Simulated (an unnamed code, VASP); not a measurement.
Two plane-wave programs on Zr2N

```xyz
6
Lattice="5.4171 0.0000 0.0000 0.0000 5.4171 0.0000 0.0000 0.0000 3.2014" Properties=species:S:1:pos:R:3 pbc="T T T"
Zr    1.6065    1.6065    0.0000
Zr    3.8105    3.8105    0.0000
Zr    4.3151    1.1020    1.6007
Zr    1.1020    4.3151    1.6007
N     0.0000    0.0000    0.0000
N     2.7085    2.7085    1.6007
```

Change from the starting cell: strain +0.000 along x and y, -0.030 along z, atoms carried along.

Alike in both runs: task single point; functional r2SCAN; k mesh 10 × 10 × 14; occupations gaussian, width 0.15 eV; no spin polarisation.

```csv
,VASP,unnamed code
version,VASP 6.6.1,unnamed code
potentials or method,"VASP PAW PBE potentials, release 64 (Zr_sv, N)","scalar-relativistic, plane waves, PAW"
plane-wave cutoff (eV),520,500
valence electrons in the cell,58,58
```

The unnamed code gave:

| Quantity | Value |
| --- | --- |
| gap on the k mesh at the Fermi level (eV) | none |
| pressure (GPa) | 6.4 |
| traceless stress, the component that is largest in VASP (GPa) | 6.44 |
| rms of the force components (eV/Å) | 0.021 |

Problem. Estimate VASP's values.

Solution. gap on the k mesh at the Fermi level (eV): none; pressure (GPa): 6.5; traceless stress, the component that is largest in VASP (GPa): 6.47; rms of the force components (eV/Å): 0.025.

VASP's potentials were made for PBE, not for r2SCAN. Atom by atom the forces differ by 0.004 eV/Å (rms over components). A gap of «none» marks a metal or a gap that the smearing closes. With one functional, cell and mesh, what is left measures potentials, basis and numerics.

How long it took:

|  | VASP | unnamed code |
| --- | --- | --- |
| wall time | not given | 29 s |
| run on | 1 core | 2 threads |
| processor | virtual AMD Turin | Arm Neoverse V2 |
| launch command | `mpirun -np 1 vasp_std > vasp.out` | `dft run input.yaml --threads 2 --pin off --max-ram 5120MiB --backend cpu --events-out ev --progress --plain --runs-dir out` |

Each run was timed once on a host shared with other jobs, which can slow it. A run may also have computed things that aren't shown. The unnamed code was a development build.
